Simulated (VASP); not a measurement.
# SnSe4 (P-6m2) in VASP: a series of runs

Runs on SnSe4. Level: PBE. Tasks: relaxation of cell and atoms, single point.

All numbers are computed with VASP 6.6.1; they aren't measurements. Logs are shortened: lines on timing, memory, paths and dates and some standing lists are left out, and cuts for length are marked.

## 1. The cell of the first run

The structure is hexagonal, space group P-6m2 (No. 187). Conventional cell: a = 4.230 Å, b = 4.230 Å, c = 8.842 Å, α = 90.00°, β = 90.00°, γ = 120.00°. Within 2.9 Å of Sn (site symmetry -6m2) lie 5 Se at 2.20 to 2.44 Å. Within 2.9 Å of Se (site symmetry -6m2) lie 2 Se at 2.22 Å. Se (site symmetry 3m) has 1 Sn at 2.20 Å and 1 Se at 2.22 Å within 2.9 Å. Within 3.3 Å of Se (site symmetry -6m2) lie 3 Sn at 2.44 Å and 6 Se at 3.29 Å.

The cell was generated, and may not be a known phase.

## 2. Relaxation of cell and atoms, PBE

The input, INCAR:

```
SYSTEM = SnSe4
PREC     = Accurate       ! precision mode
ENCUT    = 600            ! plane-wave cutoff, eV
EDIFF    = 1E-6           ! SCF threshold, eV
ISMEAR   = 0              ! smearing method
SIGMA    = 0.1            ! smearing width, eV
LREAL    = .FALSE.        ! projectors in reciprocal space
LASPH    = .TRUE.         ! aspherical terms in the spheres
NELM     = 60             ! most SCF steps
ALGO     = Normal         ! electronic algorithm
ISIF     = 3              ! what is computed and relaxed
LWAVE    = .FALSE.        ! write WAVECAR
LCHARG   = .FALSE.        ! write CHGCAR
GGA      = PE             ! functional
IBRION   = 2              ! ionic algorithm
NSW      = 90             ! ionic steps
EDIFFG   = -0.04          ! ionic threshold
```

The input, KPOINTS:

```
Automatic mesh
0
G
  6 6 2
  0 0 0
```

The input, POSCAR:

```
SnSe4
1.0
    4.2300725300      0.0000000000      0.0000000000
   -2.1150362600      3.6633502700      0.0000000000
    0.0000000000      0.0000000000      8.8424360600
Sn Se
1 4
Direct
    0.0000000000      0.0000000000      0.0000000000
    0.0000000000      0.0000000000      0.5000000000
    0.0000000000      0.0000000000      0.2485884700
    0.0000000000      0.0000000000      0.7514115300
    0.3333333300      0.6666666700      0.0000000000
```

Potentials or basis: VASP PAW PBE potentials, release 64 (Sn_d, Se).

On the command line:

```console
$ cat potpaw_PBE.64/Sn_d/POTCAR potpaw_PBE.64/Se/POTCAR > POTCAR
$ mpirun -np 1 vasp_std > vasp.out
```

OUTCAR:

```text
SYSTEM = SnSe4
   PREC = Accurate
   ENCUT = 600
   EDIFF = 1E-6
   ISMEAR = 0
   LREAL = .FALSE.
   LASPH = .TRUE.
   NELM = 60
   ISIF = 3
   GGA = PE
   IBRION = 2
   NSW = 90
   EDIFFG = -0.04

 ion  position               nearest neighbor table
   1  0.000  0.000  0.000-   3 2.20   4 2.20   5 2.44   5 2.44   5 2.44
   2  0.000  0.000  0.500-   3 2.22   4 2.22
   3  0.000  0.000  0.249-   1 2.20   2 2.22
   4  0.000  0.000  0.751-   1 2.20   2 2.22
   5  0.333  0.667  0.000-   1 2.44   1 2.44   1 2.44

  LATTYP: Found a hexagonal cell.
 ALAT       =     4.2300725300
 C/A-ratio  =     2.0903745733

  Lattice vectors:

 A1 = (   4.2300725300,   0.0000000000,   0.0000000000)
 A2 = (  -2.1150362600,   3.6633502700,   0.0000000000)
 A3 = (   0.0000000000,   0.0000000000,   8.8424360600)

Analysis of symmetry for initial positions (statically):
=====================================================================
 Subroutine PRICEL returns:
 Original cell was already a primitive cell.

 Routine SETGRP: Setting up the symmetry group for a
 hexagonal supercell.

 Subroutine GETGRP returns: Found 12 space group operations
 (whereof 12 operations were pure point group operations)
 out of a pool of 24 trial point group operations.

The static configuration has the point symmetry D_3h.

Analysis of symmetry for dynamics (positions and initial velocities):
=====================================================================
 Subroutine PRICEL returns:
 Original cell was already a primitive cell.

 Routine SETGRP: Setting up the symmetry group for a
 hexagonal supercell.

 Subroutine GETGRP returns: Found 12 space group operations
 (whereof 12 operations were pure point group operations)
 out of a pool of 24 trial point group operations.

The dynamic configuration has the point symmetry D_3h.

 Subroutine INISYM returns: Found 12 space group operations
 (whereof 12 operations are pure point group operations),
 and found     1 'primitive' translations

----------------------------------------------------------------------------------------

                                     Primitive cell

  volume of cell :     137.0245

  direct lattice vectors                    reciprocal lattice vectors
     4.230072530  0.000000000  0.000000000     0.236402566  0.136487085  0.000000000
    -2.115036260  3.663350270  0.000000000     0.000000000  0.272974170  0.000000000
     0.000000000  0.000000000  8.842436060     0.000000000  0.000000000  0.113091007

  length of vectors
     4.230072530  4.230072527  8.842436060     0.272974170  0.272974170  0.113091007

  position of ions in fractional coordinates (direct lattice)
     0.000000000  0.000000000  0.000000000
     0.000000000  0.000000000  0.500000000
     0.000000000  0.000000000  0.248588470
     0.000000000  0.000000000  0.751411530
     0.333333330  0.666666670  0.000000000

  ion indices of the primitive-cell ions
   primitive index   ion index
                 1           1
                 2           2
                 3           3
                 4           4
                 5           5

----------------------------------------------------------------------------------------

 KPOINTS: Automatic mesh

Automatic generation of k-mesh.
 Grid dimensions read from file:
 generate k-points for:    6    6    2

 Generating k-lattice:

  Cartesian coordinates                     Fractional coordinates (reciprocal lattice)
     0.039400428  0.022747847  0.000000000     0.166666667  0.000000000  0.000000000
     0.000000000  0.045495695  0.000000000     0.000000000  0.166666667  0.000000000
     0.000000000  0.000000000  0.056545504     0.000000000  0.000000000  0.500000000

  Length of vectors
     0.045495695  0.045495695  0.056545504

  Shift w.r.t. Gamma in fractional coordinates (k-lattice)
     0.000000000  0.000000000  0.000000000

 Subroutine IBZKPT returns following result:
 ===========================================

 Found     14 irreducible k-points:

 Following reciprocal coordinates:
            Coordinates               Weight
  0.000000  0.000000  0.000000      1.000000
  0.166667 -0.000000  0.000000      6.000000
  0.333333  0.000000  0.000000      6.000000
  0.500000  0.000000  0.000000      3.000000
  0.166667  0.166667  0.000000      6.000000
  0.333333  0.166667  0.000000     12.000000
  0.333333  0.333333  0.000000      2.000000
  0.000000  0.000000  0.500000      1.000000
  0.166667 -0.000000  0.500000      6.000000
  0.333333  0.000000  0.500000      6.000000
  0.500000  0.000000  0.500000      3.000000
  0.166667  0.166667  0.500000      6.000000
  0.333333  0.166667  0.500000     12.000000
  0.333333  0.333333  0.500000      2.000000
   k-points           NKPTS =     14   k-points in BZ     NKDIM =     14   number of bands    NBANDS=     23
   number of dos      NEDOS =    301   number of ions     NIONS =      5
   total plane-waves  NPLWV =  93312
   dimension x,y,z NGX =    36 NGY =   36 NGZ =   72
   dimension x,y,z NGXF=    72 NGYF=   72 NGZF=  144
   ions per type =               1   4
   NGX,Y,Z   is equivalent  to a cutoff of  14.15, 14.15, 13.54 a.u.
   NGXF,Y,Z  is equivalent  to a cutoff of  28.30, 28.30, 27.07 a.u.
 SYSTEM =  SnSe4
   PREC   = accura    normal or accurate (medium, high low for compatibility)
   ISTART =      0    job   : 0-new  1-cont  2-samecut
   ICHARG =      2    charge: 1-file 2-atom 10-const
   ISPIN  =      1    spin polarized calculation?
   LNONCOLLINEAR =      F non collinear calculations
   LSORBIT =      F    spin-orbit coupling
   LASPH  =      T    aspherical Exc in radial PAW
   ENCUT  =  600.0 eV  44.10 Ry    6.64 a.u.   8.45  8.45 17.66*2*pi/ulx,y,z
   NELM   =     60;   NELMIN=  2; NELMDL= -5     # of ELM steps
   EDIFF  = 0.1E-05   stopping-criterion for ELM
   LREAL  =      F    real-space projection
   EDIFFG = -.4E-01   stopping-criterion for IOM
   NSW    =     90    number of steps for IOM
   IBRION =      2    ionic relax: 0-MD 1-quasi-New 2-CG
   NFREE  =      1    steps in history (QN), initial steepest desc. (CG)
   ISIF   =      3    stress and relaxation
   ISYM   =      2    0-nonsym 1-usesym 2-fastsym
   POTIM  = 0.5000    time-step for ionic-motion
   TEBEG  =    0.0;   TEEND  =   0.0 temperature during run
   PSTRESS=    0.0 pullay stress
   NELECT =      38.0000    total number of electrons
   NUPDOWN=      -1.0000    fix difference up-down
   EMIN   =  10.00;   EMAX   =-10.00  energy-range for DOS
   EFERMI =   0.00;   METHOD = LEGACY
   ISMEAR =     0;   SIGMA  =   0.10  broadening in eV -4-tet -1-fermi 0-gaus
   EFERMI_NEDOS =   21; number of points for ismear=-14 and -15
   IALGO  =     38    algorithm
   IMIX   =      4    mixing-type and parameters
     AMIX     =   0.40;   BMIX     =  1.00
     AMIX_MAG =   1.60;   BMIX_MAG =  1.00
  volume/ion in A,a.u.               =      27.40       184.94
  Fermi-wavevector in a.u.,A,eV,Ry     =   1.067587  2.017447 15.507133  1.139742
  Thomas-Fermi vector in A             =   2.203208
   LORBIT       =      0    0 simple, 1 ext, 2 COOP (PROOUT), +10 PAW based schemes
   GGA     = PE    functional components
   LHFCALC =     F    Hartree Fock is set to
   AEXX    =    0.0000 exact exchange contribution
   IVDW    =     0    specifies the selected vdW correction
   LEPSILON=     F    determine dielectric tensor
   LRPA    =     F    only Hartree local field effects (RPA)
 conjugate gradient relaxation of ions
 non-spin polarized calculation
 Gauss-broadening in eV      SIGMA  =   0.10
  energy-cutoff  :      600.00
  volume of cell :      137.02
 maximum number of plane-waves:      4613
 NGX is ok and might be reduce to    36

--------------------------------------- Ionic step        1  -------------------------------------------

 number of electron      37.9999997 magnetization

 Free energy of the ion-electron system (eV)
  ---------------------------------------------------
  ext. energy  EPLUGINS =         0.00000000
  ---------------------------------------------------
  free energy    TOTEN  =       -11.74114839 eV

  energy without entropy =      -11.72733123  energy(sigma->0) =      -11.73423981

------------------------ aborting loop because EDIFF is reached ----------------------------------------

  FORCE on cell =-STRESS in cart. coord.  units (eV):
  Direction    XX          YY          ZZ          XY          YZ          ZX
  --------------------------------------------------------------------------------------
  -------------------------------------------------------------------------------------
  Total       12.6093704     12.6093704     48.7498725      0.0000000      0.0000000     -0.0000000
  in kB      147.4367658    147.4367658    570.0144676      0.0000002      0.0000000     -0.0000000
  external PRESSURE =     288.2959997 kB  Pullay stress =       0.0000000 kB
[... 24 lines left out ...]
  energy  without entropy=      -11.7273312257  energy(sigma->0) =      -11.73423981

--------------------------------------- Ionic step        2  -------------------------------------------

 number of electron      38.0000013 magnetization

 E-fermi :  -1.1763     XC(G=0):  -6.4993

 val. band max:       -1.1766822820   @ k =   0.3333   0.3333   0.5000
 cond. band min:      -1.1737622261   @ k =   0.3333   0.3333   0.0000
 fundamental gap:      0.0029200559
 Fermi energy:        -1.1762659925

 k-point     1 :       0.0000    0.0000    0.0000
  band No.  band energies     occupation
      1     -22.7411      2.00000
      2     -22.7006      2.00000
      3     -22.7006      2.00000
      4     -22.6792      2.00000
      5     -22.6792      2.00000
      6     -14.0284      2.00000
[... 424 lines left out ...]
  FREE ENERGIE OF THE ION-ELECTRON SYSTEM (eV)
  ---------------------------------------------------
  free  energy   TOTEN  =       -15.8180830190 eV

  energy  without entropy=      -15.8007272772  energy(sigma->0) =      -15.80940515

[... ionic steps 4 to 8 ...]

--------------------------------------- Ionic step        9  -------------------------------------------

 number of electron      38.0000006 magnetization

------------------------ aborting loop because EDIFF is reached ----------------------------------------

  FORCE on cell =-STRESS in cart. coord.  units (eV):
  Direction    XX          YY          ZZ          XY          YZ          ZX
  --------------------------------------------------------------------------------------
  -------------------------------------------------------------------------------------
  Total       -0.2607693     -0.2607693     -2.2777813     -0.0000000      0.0000000      0.0000000
  in kB       -2.0238255     -2.0238255    -17.6778198     -0.0000000      0.0000000      0.0000000
  external PRESSURE =      -7.2418236 kB  Pullay stress =       0.0000000 kB
[... 63 lines left out ...]
  energy  without entropy=      -16.3392671629  energy(sigma->0) =      -16.35110416

--------------------------------------- Ionic step       11  -------------------------------------------

 number of electron      38.0000004 magnetization

 Free energy of the ion-electron system (eV)
  ---------------------------------------------------
  ext. energy  EPLUGINS =         0.00000000
  ---------------------------------------------------
  free energy    TOTEN  =       -16.36351625 eV

  energy without entropy =      -16.33968418  energy(sigma->0) =      -16.35160022

 E-fermi :   0.5437     XC(G=0):  -7.1807

 val. band max:        0.5110827924   @ k =   0.3333   0.1667   0.5000
 cond. band min:       0.6063657322   @ k =   0.3333   0.3333   0.0000
 fundamental gap:      0.0952829398
 Fermi energy:         0.5436820759

 k-point     1 :       0.0000    0.0000    0.0000
  band No.  band energies     occupation
      1     -21.1111      2.00000
      2     -21.0820      2.00000
      3     -21.0820      2.00000
      4     -21.0437      2.00000
      5     -21.0437      2.00000
      6     -13.9311      2.00000
[... 385 lines left out ...]
  FREE ENERGIE OF THE ION-ELECTRON SYSTEM (eV)
  ---------------------------------------------------
  free  energy   TOTEN  =       -16.3635162488 eV

  energy  without entropy=      -16.3396841818  energy(sigma->0) =      -16.35160022

 reached required accuracy - stopping structural energy minimisation
```

Wall time 4.5 min (1 thread of Intel Xeon 6975P-C (Granite Rapids), shared host); peak memory 0.33 GiB.

Results:

```
Free energy                           : -16.3635 eV
Relaxed volume                        : 40.46 Å³/atom
Relaxed cell                          : a = 4.789 Å, b = 4.789 Å, c = 10.186 Å, α = 90.00°, β = 90.00°, γ = 120.00°
Space group after relaxing (to 0.1 Å) : P-6m2 (No. 187)
Energy gained by relaxing             : 924.5 meV/atom
Ionic steps                           : 11
Pressure after relaxing               : 0.0 GPa
Largest force after relaxing          : 0.009 eV/Å
Band gap on the k mesh                : zero (bands 19 and 20 overlap by 0.28 eV)
```

Forces in eV/Å, atoms in the order of the input:
```
Sn   0.000  0.000  0.000
Se   0.000  0.000  0.000
Se   0.000  0.000  0.009
Se   0.000  0.000 -0.009
Se   0.000  0.000  0.000
```

Stress tensor (GPa, compression positive):
```
 0.03  0.00  0.00
 0.00  0.03  0.00
 0.00  0.00 -0.05
```

Step by step:
| step | energy change (eV) | largest force (eV/Å) | pressure (GPa) | volume (Å³) |
| --- | --- | --- | --- | --- |
| 1 | 0.0000 | 5.0607 | 28.83 | 137.02 |
| 2 | -1.8186 | 1.6865 | -3.56 | 253.48 |
| 3 | -4.0769 | 0.8739 | 0.49 | 182.62 |
| 4 | -4.1132 | 0.8377 | 1.20 | 179.24 |
| 5 | -4.1252 | 0.8028 | 2.40 | 174.55 |
| 6 | -4.5542 | 0.1284 | 1.36 | 188.62 |
| 7 | -4.5890 | 0.3510 | 1.30 | 196.07 |
| 8 | -4.5917 | 0.2564 | 1.29 | 194.72 |
| 9 | -4.6082 | 0.2157 | -0.72 | 206.44 |
| 10 | -4.6218 | 0.0365 | 0.03 | 201.57 |
| 11 | -4.6224 | 0.0089 | 0.00 | 202.32 |

Final structure:
```
CELL_PARAMETERS angstrom
4.78908 0.00000 0.00000
-2.39454 4.14747 0.00000
0.00000 0.00000 10.18585
ATOMIC_POSITIONS crystal
Sn 0.00000 0.00000 0.00000
Se 0.00000 0.00000 0.50000
Se 0.00000 0.00000 0.26913
Se 0.00000 0.00000 0.73087
Se 0.33333 0.66667 0.00000
```

Levels at points of the mesh, in eV from the Fermi level:
```csv
k point,band 15,band 16,band 17,band 18,band 19,band 20,band 21,band 22,band 23
"(0.00, 0.00, 0.00)",-2.29,-1.51,-1.09,-1.09,0.25,0.25,0.47,2.15,2.59
"(0.50, 0.00, 0.00)",-2.34,-1.59,-1.27,-0.73,-0.23,0.30,0.84,1.51,4.08
"(0.00, 0.00, 0.50)",-2.44,-2.44,-0.99,-0.99,-0.48,0.30,0.30,2.44,2.44
"(0.50, 0.00, 0.50)",-2.43,-2.02,-1.47,-1.03,-0.58,0.14,0.20,3.63,5.01
```

Caveat: the volume moved by over 15 % at a fixed basis, so the end points are rough; semilocal functionals underestimate gaps, and a narrow one can read as zero; spin-orbit coupling is left out, which moves the levels of the heavy elements.

## 3. Single point, PBE

This run uses another cell than the first one, of 40.80 Å³/atom.

The input, INCAR:

```
PREC = Accurate ; ENCUT = 520
EDIFF = 1E-7 ; ISMEAR = 0
SIGMA = 0.1 ; LREAL = False
LASPH = True ; NELM = 60
ALGO = Normal ; ISIF = 2
LWAVE = False ; LCHARG = False
GGA = PE ; NBANDS = 27
```

The input, KPOINTS:

```
regular mesh
0
Gamma
  12 12 4
```

The input, POSCAR:

```
SnSe4
1.0
    4.7866940876      0.0000000000      0.0000000000
   -2.3933470438      4.1453986800      0.0000000000
    0.0000000000      0.0000000000     10.2807359872
Sn Se
1 4
Direct
    0.0000000000      0.0000000000      0.0000000000
    0.0000000000      0.0000000000      0.5000000000
    0.0000000000      0.0000000000      0.2709242579
    0.0000000000      0.0000000000      0.7290757421
    0.3333333333      0.6666666667      0.0000000000
```

Potentials or basis: VASP PAW PBE potentials, release 64 (Sn_d, Se).

On the command line:

```console
$ cat potpaw_PBE.64/Sn_d/POTCAR potpaw_PBE.64/Se/POTCAR > POTCAR
$ mpirun -np 1 vasp_std > vasp.out
```

Run time: 2.6 min. Hardware: 1 thread of Intel Xeon 6975P-C (Granite Rapids), shared host; peak memory 0.48 GiB.

It converged, with:

| Property | Result |
| --- | --- |
| Free energy | -16.3494 eV |
| Pressure | 0.0 GPa |
| Largest force | 0.010 eV/Å |
| Band gap on the k mesh | zero (bands 19 and 20 overlap by 0.32 eV) |

Forces in eV/Å, atoms in the order of the input:
```
Sn   0.000  0.000  0.000
Se   0.000  0.000  0.000
Se   0.000  0.000 -0.010
Se   0.000  0.000  0.010
Se   0.000  0.000  0.000
```

Levels at points of the mesh, in eV from the Fermi level:
| k point | band 15 | band 16 | band 17 | band 18 | band 19 | band 20 | band 21 | band 22 | band 23 | band 24 |
| --- | --- | --- | --- | --- | --- | --- | --- | --- | --- | --- |
| (0.00, 0.00, 0.00) | -2.31 | -1.59 | -1.05 | -1.05 | 0.26 | 0.26 | 0.41 | 2.18 | 2.57 | 2.57 |
| (0.50, 0.00, 0.00) | -2.32 | -1.57 | -1.23 | -0.80 | -0.23 | 0.29 | 0.77 | 1.48 | 4.05 | 5.32 |
| (0.00, 0.00, 0.50) | -2.42 | -2.42 | -0.98 | -0.98 | -0.46 | 0.31 | 0.31 | 2.43 | 2.43 | 3.92 |
| (0.50, 0.00, 0.50) | -2.34 | -1.98 | -1.47 | -1.03 | -0.62 | 0.15 | 0.16 | 3.63 | 4.82 | 5.21 |

Caveat: semilocal functionals underestimate gaps, and a narrow one can read as zero; spin-orbit coupling is left out, which moves the levels of the heavy elements.

The gap in the log of VASP goes by the Fermi energy; the results here count the filled bands.